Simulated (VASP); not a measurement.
## Fe2O (antifluorite type): single point with PBE

Crystal: Fe2O (antifluorite type).

```
Fe O
1.0
     0.00000    2.41639    2.41639
     2.41639    0.00000    2.41639
     2.41639    2.41639    0.00000
Fe O
2 1
Direct
  0.25000 0.25000 0.25000
  0.75000 0.75000 0.75000
  0.00000 0.00000 0.00000
```

```json
{"Program": "VASP 6.6.1", "Task": "single point", "Functional": "PBE", "Potentials or basis": "VASP PAW PBE potentials, release 64 (Fe, O)", "Cutoff": "520 eV", "k mesh": "19 × 19 × 19", "Occupations": "fermi-dirac, width 0.0612256 eV", "Spin": "no spin polarisation"}
```

The pressure is 9.6 GPa and the band gap on the k mesh is zero (band 11 reaches 7.97 eV, above the bottom of band 12 at 6.86 eV).

Levels at points of the mesh, in eV from the Fermi level:
```csv
k point,band 7,band 8,band 9,band 10,band 11,band 12,band 13,band 14,band 15,band 16
"(0.00, 0.00, 0.00)",-3.28,0.43,0.43,0.43,0.43,0.43,0.43,1.43,1.43,9.49
```

Wall time 110 s on 1 thread of Intel Xeon 6975P-C, on a shared host, peak memory 0.24 GiB.

Caveat: the run has no spin polarisation. With open d or f shells a metallic result of PBE can be an artefact of self-interaction; +U or a hybrid may open a gap.
